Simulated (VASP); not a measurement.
Write the native input for VASP 6.6.1 that does the following.

| Quantity | Value |
| --- | --- |
| Task | single point |
| Functional | PBE |
| Potentials or basis | VASP PAW PBE potentials, release 64 (La, Zr_sv, O) |
| Cutoff | 600 eV |
| k mesh | 3 × 3 × 3 |
| Occupations | gaussian, width 0.2 eV |
| Spin | no spin polarisation |
| Dipole correction | no |
| Further INCAR settings | ALGO = Normal; EDIFF = 1e-06; NBANDS = 48 |

The structure of LaZr4O3 lies in POSCAR:

```
LaZr4O3
1.0
    5.0323987497      0.0000000000      0.0000000000
    0.0000000000      5.0323987497      0.0000000000
    0.0000000000      0.0000000000      5.0323987497
La Zr O
1 4 3
Direct
    0.0000000000      0.0000000000      0.0000000000
    0.5000000000      0.5000000000      0.5000000000
    0.5000000000      0.0000000000      0.0000000000
    0.0000000000      0.5000000000      0.0000000000
    0.0000000000      0.0000000000      0.5000000000
    0.0000000000      0.5000000000      0.5000000000
    0.5000000000      0.0000000000      0.5000000000
    0.5000000000      0.5000000000      0.0000000000
```

The cell was generated, and may not be a known phase.

The input as run:

INCAR

```
SYSTEM = LaZr4O3
PREC     = Accurate       ! precision mode
ENCUT    = 600            ! plane-wave cutoff, eV
EDIFF    = 1E-6           ! SCF threshold, eV
ISMEAR   = 0              ! smearing method
SIGMA    = 0.2            ! smearing width, eV
LREAL    = .False.        ! projectors in reciprocal space
LASPH    = .True.         ! aspherical terms in the spheres
NELM     = 200            ! most SCF steps
ALGO     = Normal         ! electronic algorithm
ISIF     = 2              ! what is computed and relaxed
LWAVE    = .False.        ! write WAVECAR
LCHARG   = .False.        ! write CHGCAR
GGA      = PE             ! functional
NBANDS   = 48             ! bands
GGA_COMPAT= .False.      
LMAXMIX  = 6              ! l up to which the mixer works
```

KPOINTS

```
Automatic mesh
0
Gamma
  3 3 3
  0 0 0
```

Potentials or basis: VASP PAW PBE potentials, release 64 (La, Zr_sv, O).

Launch:

```sh
$ cat potpaw_PBE.64/La/POTCAR potpaw_PBE.64/Zr_sv/POTCAR potpaw_PBE.64/O/POTCAR > POTCAR
$ mpirun -np 1 vasp_std > vasp.out
```

It gave:

| Item | Value |
| --- | --- |
| Pressure | 0.1 GPa |
| Band gap on the k mesh | zero (an odd number of electrons rules out a gap without spin polarisation) |

Caveat: the k points lie up to 0.42 Å⁻¹ apart, too coarse for converged energies and pressures of a metal; spin-orbit coupling is left out, which moves the levels of the heavy elements.

Wall time 92 s on 1 thread of Intel(R) Xeon(R) Processor (Emerald Rapids) (shared host), peak memory 0.26 GiB.
